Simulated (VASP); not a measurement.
# Sc2Al in VASP: single point with PBE

Aim: the single point of Sc2Al with PBE.

All numbers are computed with VASP 6.6.1; they aren't measurements. Logs are shortened: lines on timing, memory, paths and dates and some standing lists are left out, and cuts for length are marked.

### 1 The cell of the first run

The cell holds a sheet with vacuum, 6 atoms: a = 9.955 Å, b = 5.137 Å, c = 23.800 Å, α = 90.00°, β = 90.00°, γ = 117.84°.

### 2 Single point, PBE

Contents of INCAR:

```
PREC = Accurate
ENCUT = 400
EDIFF = 1E-6
ISMEAR = 0
SIGMA = 0.2
LREAL = F
LASPH = T
NELM = 120
ALGO = Normal
ISIF = 2
LWAVE = F
LCHARG = F
LDIPOL = T
IDIPOL = 3
DIPOL = 0.5 0.5 0.294
GGA = PE
NBANDS = 34
GGA_COMPAT = F
NELMDL = -8
```

Contents of KPOINTS:

```
Automatic mesh
0
Gamma
  6 6 1
```

Contents of POSCAR:

```
Sc2Al
1.0
    9.9547035906      0.1006829505      0.0000000000
   -2.4450784223      4.5175485666      0.0000000000
    0.0000000000      0.0000000000     23.8000000000
Sc Al
4 2
Direct
    0.1614533044      0.6778262898      0.2947353290
    0.6802797004      0.6786181862      0.2882780171
    0.3394893326      0.3558137866      0.2969827576
    0.8169128691      0.3133360557      0.3012459575
   -0.0048387735     -0.0135441186      0.2915440052
    0.5067035669     -0.0120501997      0.2919198162
```

Potentials or basis: VASP PAW PBE potentials, release 64 (Sc_sv, Al).

Command:

```
cat potpaw_PBE.64/Sc_sv/POTCAR potpaw_PBE.64/Al/POTCAR > POTCAR
mpirun -np 1 vasp_std > vasp.out
```

OUTCAR:

```text
PREC = Accurate
   ENCUT = 400
   EDIFF = 1E-6
   ISMEAR = 0
   LREAL = F
   LASPH = T
   NELM = 120
   ISIF = 2
   GGA = PE
   NELMDL = -8

 ion  position               nearest neighbor table
   1  0.161  0.678  0.295-   5 2.78   3 2.94   6 3.04   4 3.05   3 3.08   5 3.14
   2  0.680  0.679  0.288-   5 2.78   4 2.80   6 2.84   4 2.90   3 3.01   6 3.14
   3  0.339  0.356  0.297-   6 2.88   1 2.94   2 3.01   5 3.05   6 3.05   1 3.08
   4  0.817  0.313  0.301-   6 2.75   2 2.80   2 2.90   5 2.97   1 3.05   5 3.07
   5  0.995  0.986  0.292-   2 2.78   1 2.78   4 2.97   3 3.05   4 3.07   1 3.14
   6  0.507  0.988  0.292-   4 2.75   2 2.84   3 2.88   1 3.04   3 3.05   2 3.14

  Warning from LATTYP: Monoclinic adjustment (A1->A3, A2->A1, A3->A2)!
  Warning from LATTYP: Got some problem with cell dimensions!
  Tried to take original basis but could not verify dimensions!
  LATTYP: Found a simple monoclinic cell.
 ALAT       =     5.1367940919
 B/A-ratio  =     4.6332400276
 C/A-ratio  =     1.7162530190
 COS(beta)  =    -0.0552367865

  Lattice vectors:

 A1 = (  -2.4450784223,   4.5175485666,   0.0000000000)
 A2 = (   0.0000000000,   0.0000000000, -23.8000000000)
 A3 = (  -7.5096251683,  -4.6182315171,   0.0000000000)

Analysis of symmetry for initial positions (statically):
=====================================================================
 Subroutine PRICEL returns:
 Original cell was already a primitive cell.

 Routine SETGRP: Setting up the symmetry group for a
 simple monoclinic supercell.

 Subroutine GETGRP returns: Found  1 space group operations
 (whereof  1 operations were pure point group operations)
 out of a pool of  4 trial point group operations.

The static configuration has the point symmetry C_1 .

Analysis of symmetry for dynamics (positions and initial velocities):
=====================================================================
 Subroutine PRICEL returns:
 Original cell was already a primitive cell.

 Routine SETGRP: Setting up the symmetry group for a
 simple monoclinic supercell.

 Subroutine GETGRP returns: Found  1 space group operations
 (whereof  1 operations were pure point group operations)
 out of a pool of  4 trial point group operations.

The dynamic configuration has the point symmetry C_1 .

 Subroutine INISYM returns: Found  1 space group operations
 (whereof  1 operations are pure point group operations),
 and found     1 'primitive' translations

----------------------------------------------------------------------------------------

                                     Primitive cell

  volume of cell :    1076.1654

  direct lattice vectors                    reciprocal lattice vectors
     9.954703591  0.100682951  0.000000000     0.099908112  0.054074276  0.000000000
    -2.445078422  4.517548567  0.000000000    -0.002226660  0.220153835  0.000000000
     0.000000000  0.000000000 23.800000000     0.000000000  0.000000000  0.042016807

  length of vectors
     9.955212737  5.136794092 23.800000000     0.113603073  0.220165095  0.042016807

  position of ions in fractional coordinates (direct lattice)
     0.161453304  0.677826290  0.294735329
     0.680279700  0.678618186  0.288278017
     0.339489333  0.355813787  0.296982758
     0.816912869  0.313336056  0.301245958
     0.995161227  0.986455881  0.291544005
     0.506703567  0.987949800  0.291919816

  ion indices of the primitive-cell ions
   primitive index   ion index
                 1           1
                 2           2
                 3           3
                 4           4
                 5           5
                 6           6

----------------------------------------------------------------------------------------

 KPOINTS: Automatic mesh

Automatic generation of k-mesh.
 Grid dimensions read from file:
 generate k-points for:    6    6    1

 Generating k-lattice:

  Cartesian coordinates                     Fractional coordinates (reciprocal lattice)
     0.016651352  0.009012379  0.000000000     0.166666667  0.000000000  0.000000000
    -0.000371110  0.036692306  0.000000000     0.000000000  0.166666667  0.000000000
     0.000000000  0.000000000  0.042016807     0.000000000  0.000000000  1.000000000

  Length of vectors
     0.018933846  0.036694183  0.042016807

  Shift w.r.t. Gamma in fractional coordinates (k-lattice)
     0.000000000  0.000000000  0.000000000

 Subroutine IBZKPT returns following result:
 ===========================================

 Found     20 irreducible k-points:

 Following reciprocal coordinates:
            Coordinates               Weight
  0.000000  0.000000  0.000000      1.000000
  0.166667  0.000000  0.000000      2.000000
  0.333333  0.000000  0.000000      2.000000
  0.500000  0.000000  0.000000      1.000000
  0.000000  0.166667  0.000000      2.000000
  0.166667  0.166667  0.000000      2.000000
[... 12 lines left out ...]
  0.333333  0.500000  0.000000      2.000000
  0.500000  0.500000  0.000000      1.000000
   k-points           NKPTS =     20   k-points in BZ     NKDIM =     20   number of bands    NBANDS=     34
   number of dos      NEDOS =    301   number of ions     NIONS =      6
   total plane-waves  NPLWV = 403200
   dimension x,y,z NGX =    70 NGY =   36 NGZ =  160
   dimension x,y,z NGXF=   140 NGYF=   72 NGZF=  320
   ions per type =               4   2
   NGX,Y,Z   is equivalent  to a cutoff of  11.69, 11.65, 11.18 a.u.
   NGXF,Y,Z  is equivalent  to a cutoff of  23.38, 23.30, 22.35 a.u.
 SYSTEM =  unknown system
   PREC   = accura    normal or accurate (medium, high low for compatibility)
   ISTART =      0    job   : 0-new  1-cont  2-samecut
   ICHARG =      2    charge: 1-file 2-atom 10-const
   ISPIN  =      1    spin polarized calculation?
   LNONCOLLINEAR =      F non collinear calculations
   LSORBIT =      F    spin-orbit coupling
   LASPH  =      T    aspherical Exc in radial PAW
   ENCUT  =  400.0 eV  29.40 Ry    5.42 a.u.  16.23  8.38 38.81*2*pi/ulx,y,z
   NELM   =    120;   NELMIN=  2; NELMDL= -8     # of ELM steps
   EDIFF  = 0.1E-05   stopping-criterion for ELM
   LREAL  =      F    real-space projection
   EDIFFG = 0.1E-04   stopping-criterion for IOM
   NSW    =      0    number of steps for IOM
   IBRION =     -1    ionic relax: 0-MD 1-quasi-New 2-CG
   NFREE  =      0    steps in history (QN), initial steepest desc. (CG)
   ISIF   =      2    stress and relaxation
   ISYM   =      2    0-nonsym 1-usesym 2-fastsym
   POTIM  = 0.5000    time-step for ionic-motion
   TEBEG  =    0.0;   TEEND  =   0.0 temperature during run
   PSTRESS=    0.0 pullay stress
   NELECT =      50.0000    total number of electrons
   NUPDOWN=      -1.0000    fix difference up-down
   EMIN   =  10.00;   EMAX   =-10.00  energy-range for DOS
   EFERMI =   0.00;   METHOD = LEGACY
   ISMEAR =     0;   SIGMA  =   0.20  broadening in eV -4-tet -1-fermi 0-gaus
   EFERMI_NEDOS =   21; number of points for ismear=-14 and -15
   IALGO  =     38    algorithm
   IMIX   =      4    mixing-type and parameters
     AMIX     =   0.40;   BMIX     =  1.00
     AMIX_MAG =   1.60;   BMIX_MAG =  1.00
  volume/ion in A,a.u.               =     179.36      1210.39
  Fermi-wavevector in a.u.,A,eV,Ry     =   0.588534  1.112169  4.712687  0.346373
  Thomas-Fermi vector in A             =   1.635836
   LORBIT       =      0    0 simple, 1 ext, 2 COOP (PROOUT), +10 PAW based schemes
   GGA     = PE    functional components
   LHFCALC =     F    Hartree Fock is set to
   AEXX    =    0.0000 exact exchange contribution
   IVDW    =     0    specifies the selected vdW correction
   LEPSILON=     F    determine dielectric tensor
   LRPA    =     F    only Hartree local field effects (RPA)
 non-spin polarized calculation
 Gauss-broadening in eV      SIGMA  =   0.20
  energy-cutoff  :      400.00
  volume of cell :     1076.17
 maximum number of plane-waves:     19610
 NGX is ok and might be reduce to    70

 dipolmoment           0.000000      0.000000      0.000001 electrons x Angstroem

 number of electron      49.9999996 magnetization

 dipolmoment           0.000000      0.000000     -0.031003 electrons x Angstroem

 Free energy of the ion-electron system (eV)
  ---------------------------------------------------
  ext. energy  EPLUGINS =         0.00000000
  ---------------------------------------------------
  free energy    TOTEN  =       -26.49522751 eV

  energy without entropy =      -26.33035905  energy(sigma->0) =      -26.41279328

 E-fermi :  -2.6516     XC(G=0):  -1.9645

 val. band max:       -2.6565483633   @ k =   0.5000   0.5000   0.0000
 cond. band min:      -2.6330878358   @ k =   0.0000   0.1667   0.0000
 fundamental gap:      0.0234605276
 Fermi energy:        -2.6515919154

 k-point     1 :       0.0000    0.0000    0.0000
  band No.  band energies     occupation
      1     -52.8528      2.00000
      2     -52.7961      2.00000
      3     -52.6162      2.00000
      4     -52.5141      2.00000
      5     -31.7619      2.00000
      6     -31.7110      2.00000
[... 26 lines left out ...]
     33      -1.7914      0.00000
     34      -1.6951      0.00000

 k-point     2 :       0.1667    0.0000    0.0000
  band No.  band energies     occupation
      1     -52.8528      2.00000
      2     -52.7962      2.00000
      3     -52.6161      2.00000
      4     -52.5141      2.00000
      5     -31.7619      2.00000
      6     -31.7111      2.00000
[... 26 lines left out ...]
     33      -1.8067      0.00000
     34      -1.6927      0.00000
[... 627 lines left out ...]
     33      -1.7798      0.00000
     34      -1.7063      0.00000

 k-point    20 :       0.5000    0.5000    0.0000
  band No.  band energies     occupation
      1     -52.8373      2.00000
      2     -52.8117      2.00000
      3     -52.5864      2.00000
      4     -52.5443      2.00000
      5     -31.7471      2.00000
      6     -31.7259      2.00000
[... 26 lines left out ...]
     33      -1.7672      0.00000
     34      -1.7285      0.00000

------------------------ aborting loop because EDIFF is reached ----------------------------------------

 vacuum level on the upper side and lower side of the slab       (xc-potential included)        -0.067         0.055

  FORCE on cell =-STRESS in cart. coord.  units (eV):
  Direction    XX          YY          ZZ          XY          YZ          ZX
  --------------------------------------------------------------------------------------
  -------------------------------------------------------------------------------------
  Total        2.4305972     -1.5247436     -0.0029872     -0.8772549     -0.0644688      0.2434924
  in kB        3.6186330     -2.2700132     -0.0044473     -1.3060426     -0.0959800      0.3625074
  external PRESSURE =       0.4480575 kB  Pullay stress =       0.0000000 kB

 VOLUME and BASIS-vectors are now :
 -----------------------------------------------------------------------------
  energy-cutoff  :      400.00
  volume of cell :     1076.17
      direct lattice vectors                 reciprocal lattice vectors
     9.954703591  0.100682951  0.000000000     0.099908112  0.054074276  0.000000000
    -2.445078422  4.517548567  0.000000000    -0.002226660  0.220153835  0.000000000
     0.000000000  0.000000000 23.800000000     0.000000000  0.000000000  0.042016807

 POSITION                                       TOTAL-FORCE (eV/Angst)
 -----------------------------------------------------------------------------------
     -0.05012      3.07837      7.01470         0.270374     -0.117211     -0.145373
      5.11271      3.13418      6.86102        -0.371126     -0.157595     -0.331257
      2.50952      1.64159      7.06819         0.145909     -0.616818      0.087591
      7.36599      1.49776      7.16965         0.793783      0.043621      0.272217
      7.49457      4.55656      6.93875         0.054844      0.647514      0.132860
      2.62847      4.51413      6.94769        -0.893784      0.200489     -0.016039
 -----------------------------------------------------------------------------------
    total drift:                               -0.000805      0.000861      0.000628

  FREE ENERGIE OF THE ION-ELECTRON SYSTEM (eV)
  ---------------------------------------------------
  free  energy   TOTEN  =       -26.4952275130 eV

  energy  without entropy=      -26.3303590524  energy(sigma->0) =      -26.41279328

 vacuum level on the upper side and lower side of the slab         1.071         1.196
```

It took 27 min on 1 thread of Intel Xeon 8259CL, shared host; peak memory 1 GiB.

What came out:

* Free energy: -26.4952 eV
* Largest force: 0.916 eV/Å
* Band gap on the k mesh: zero (bands 25 and 26 overlap by 0.55 eV)

Forces on the atoms (eV/Å):
```
Sc   0.270 -0.117 -0.145
Sc  -0.371 -0.158 -0.331
Sc   0.146 -0.617  0.088
Sc   0.794  0.044  0.272
Al   0.055  0.648  0.133
Al  -0.894  0.200 -0.016
```

The gap in the log of VASP goes by the Fermi energy; the results here count the filled bands.